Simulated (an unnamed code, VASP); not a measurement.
**Zr3AlN3 in VASP and in the unnamed code**

The input POSCAR:

```
Zr3AlN3
1.0
    3.2653714364      0.0000000000      0.0000000000
   -1.6326857182      2.8278946167      0.0000000000
    0.0000000000      0.0000000000      9.9640243913
Zr Al N
3 1 3
Direct
    0.3333333333      0.6666666667      0.7711281856
    0.3333333333      0.6666666667      0.2288718144
    0.0000000000      0.0000000000      0.5000000000
    0.0000000000      0.0000000000      0.0000000000
    0.3333333333      0.6666666667      0.0000000000
    0.6666666667      0.3333333333      0.6383047399
    0.6666666667      0.3333333333      0.3616952601
```

INCAR.step1

```
PREC = Accurate
ENCUT = 660
ISMEAR = 0
SIGMA = 0.1
LREAL = False
LASPH = True
NELM = 120
NBANDS = 36
GGA = PE
ALGO = Normal
EDIFF = 1E-5
LWAVE = True
LCHARG = False
GGA_COMPAT = False
```

The input INCAR.step2:

```
PREC = Accurate
ENCUT = 660
EDIFF = 1E-6
ISMEAR = 0
SIGMA = 0.1
LREAL = False
LASPH = True
NELM = 120
ALGO = Normal
ISIF = 2
LWAVE = False
LCHARG = False
METAGGA = R2SCAN
LMIXTAU = True
NBANDS = 36
ISTART = 1
GGA_COMPAT = False
```

File KPOINTS:

```
Automatic mesh
0
Gamma
  12 12 4
```

Input for the unnamed code:

```yaml
crystal:
  lattice:
    - [3.2653714364, 0.0, 0.0]
    - [-1.6326857182, 2.8278946167, 0.0]
    - [0.0, 0.0, 9.9640243913]
  atoms:
    - { symbol: Zr, position: [0.3333333333, 0.6666666667, 0.7711281856] }
    - { symbol: Zr, position: [0.3333333333, 0.6666666667, 0.2288718144] }
    - { symbol: Zr, position: [0.0, 0.0, 0.5] }
    - { symbol: Al, position: [0.0, 0.0, 0.0] }
    - { symbol: "N", position: [0.3333333333, 0.6666666667, 0.0] }
    - { symbol: "N", position: [0.6666666667, 0.3333333333, 0.6383047399] }
    - { symbol: "N", position: [0.6666666667, 0.3333333333, 0.3616952601] }
basis:
  ecutwfc: 500
kpoints:
  mp_grid: { grid: [12, 12, 4] }
hamiltonian:
  xc: r2scan
scf:
  occupations: { method: gaussian, width: 0.1 }
output:
  forces: true
  stress: true
  eigenvalues: true
```

Alike in both runs: task single point; functional r2SCAN; k mesh 12 × 12 × 4; occupations gaussian, width 0.1 eV; no spin polarisation.

|  | VASP | unnamed code |
| --- | --- | --- |
| version | VASP 6.6.1 | unnamed code |
| potentials or method | VASP PAW PBE potentials, release 64 (Zr_sv, Al, N) | scalar-relativistic, plane waves, PAW |
| plane-wave cutoff (eV) | 660 | 500 |
| valence electrons in the cell | 54 | 54 |

```csv
,VASP,unnamed code,unnamed code less VASP
gap on the k mesh at the Fermi level (eV),none,none,-
pressure (GPa),-1.4,-1.5,-0.10
"traceless stress, the component that is largest in VASP (GPa)",0.72,0.64,-0.082
rms of the force components (eV/Å),0.025,0.020,-0.0054
```

VASP's potentials were made for PBE, not for r2SCAN. Atom by atom the forces differ by 0.005 eV/Å (rms over components). A gap of «none» marks a metal or a gap that the smearing closes.

Cost of the runs:

- unnamed code: 38 s of wall time on 1 thread of an Arm Neoverse V2, started by `dft run input.yaml --threads 1 --pin off --max-ram 2560MiB --backend cpu --events-out ev --progress --plain --runs-dir out`.

Each time is that of a single run on a shared host, so it is rough. A time includes anything else that the run computed. The unnamed code was a development build.
